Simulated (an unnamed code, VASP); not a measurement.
## One calculation of BaZrO3, two programs

```xyz
5
Lattice="4.3736 0.0000 0.0000 0.0000 4.3736 0.0000 0.0000 0.0000 4.3736" Properties=species:S:1:pos:R:3 pbc="T T T"
Ba    0.0000    0.0000    0.0000
Zr    2.1868    2.1868    2.1868
O     2.1868    2.1868    0.0000
O     2.1868    0.0000    2.1868
O     0.0000    2.1868    2.1868
```

Change from the starting cell: hydrostatic strain +4.0%.

Alike in both runs: task single point; functional PBE; k mesh 6 × 6 × 6; occupations fermi-dirac, width 0.02 eV; no spin polarisation.

```csv
,VASP,unnamed code
version,VASP 6.6.1,unnamed code
potentials or method,"VASP PAW PBE potentials, release 64 (Ba_sv, Zr_sv, O)","plane waves, PAW"
plane-wave cutoff (eV),520,420
valence electrons in the cell,40,40
```

The unnamed code gave:

```
gap on the k mesh at the Fermi level (eV) : 2.92
pressure (GPa)                            : -12.2
```

**Question.** Estimate VASP's values.

**Answer.** gap on the k mesh at the Fermi level (eV): 2.89; pressure (GPa): -11.6.

Spin-orbit coupling is off throughout.

Time and hardware:

- unnamed code: 1.4 s of wall time on 2 threads of an AMD EPYC 7R13 (Zen 3), started by `dft run input.yaml --threads 2 --pin off --max-ram 20275MiB --backend cpu --events-out ev --progress --plain --runs-dir out`.

Each run was timed once on a host shared with other jobs, which can slow it. A run may also have computed things that aren't shown. The unnamed code was a development build. These times show the scale of the cost.
